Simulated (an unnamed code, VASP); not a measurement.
**One calculation of PbO2, two programs**

The input INCAR:

```
SYSTEM = PbO2
  PREC = Accurate
  ENCUT = 600
  EDIFF = 1E-6
  ISMEAR = -1
  SIGMA = 0.15
  LREAL = .FALSE.
  LASPH = .TRUE.
  NELM = 200
  ALGO = Normal
  ISIF = 2
  LWAVE = .FALSE.
  LCHARG = .FALSE.
  MAGMOM = 0 0 0 0 0 0 0 0 0
  LORBIT = 11
  LSORBIT = .TRUE.
  GGA_COMPAT = .FALSE.
  LORBMOM = .TRUE.
  GGA = B5
  ALDAX = 1.0
  AGGAX = 1.0
  AGGAC = 1.0
  ALDAC = 0.0
  IVDW = 12
  VDW_S6 = 1.0
  VDW_S8 = 2.6996
  VDW_A1 = 0.4298
  VDW_A2 = 4.2359
  NBANDS = 39
```

File KPOINTS:

```
regular mesh
0
G
  7 7 7
  0 0 0
```

File POSCAR:

```
PbO2
1.0
    0.0000000000      2.7019920000      2.7019920000
    2.7019920000      0.0000000000      2.7019920000
    2.7019920000      2.7019920000      0.0000000000
Pb O
1 2
Direct
    0.0035410000     -0.0079340000     -0.0330390000
    0.7664580000      0.7295780000      0.7910210000
    0.2257600000      0.2212960000      0.2558800000
```

The input input.yaml:

```yaml
crystal:
  lattice:
    - [0.0, 2.701992, 2.701992]
    - [2.701992, 0.0, 2.701992]
    - [2.701992, 2.701992, 0.0]
  atoms:
    - { symbol: Pb, position: [0.003541, -0.007934, -0.033039] }
    - { symbol: O, position: [0.766458, 0.729578, 0.791021] }
    - { symbol: O, position: [0.22576, 0.221296, 0.25588] }
hamiltonian:
  xc: blyp
  pseudopotentials: { kind: nc_fr }
  dispersion: d3bj
magnetization:
  noncollinear: true
  spin_orbit: true
kpoints:
  mp_grid: { grid: [7, 7, 7] }
scf:
  occupations: { method: fermi_dirac, width: 0.15 }
output:
  forces: true
  stress: true
  eigenvalues: true
```

Change from the starting cell: atoms moved at random, drawn with an rms of 0.15 Å.

Alike in both runs: task single point; functional BLYP; dispersion D3(BJ); k mesh 7 × 7 × 7; occupations fermi-dirac, width 0.15 eV; non-collinear spin, spin-orbit coupling.

|  | VASP | unnamed code |
| --- | --- | --- |
| version | VASP 6.6.1 | unnamed code |
| potentials or method | VASP PAW PBE potentials, release 64 (Pb_d, O) | PseudoDojo standard (PBE files) |
| plane-wave cutoff (eV) | 600 | 1143 |
| valence electrons in the cell | 26 | 26 |

The unnamed code gave:

- pressure (GPa): 5.6
- traceless stress, the component that is largest in VASP (GPa): 2.70

**Question.** Which values does VASP return?

**Answer.** Pressure (GPa): 4.7; traceless stress, the component that is largest in VASP (GPa): 2.63.

VASP's potentials were made for PBE, not for BLYP.

Noted on the unnamed code's run: the potentials were made for another functional, which shifts forces and pressure.

Run times:

- unnamed code: 75 s of wall time on 2 threads of an Arm Neoverse V2, started by `dft run input.yaml --threads 2 --pin off --max-ram 5120MiB --backend cpu --events-out ev --progress --plain --runs-dir out`.

Each run was timed once on a host shared with other jobs, which can slow it. A run may also have computed things that aren't shown. The unnamed code was a development build. These times show the scale of the cost.
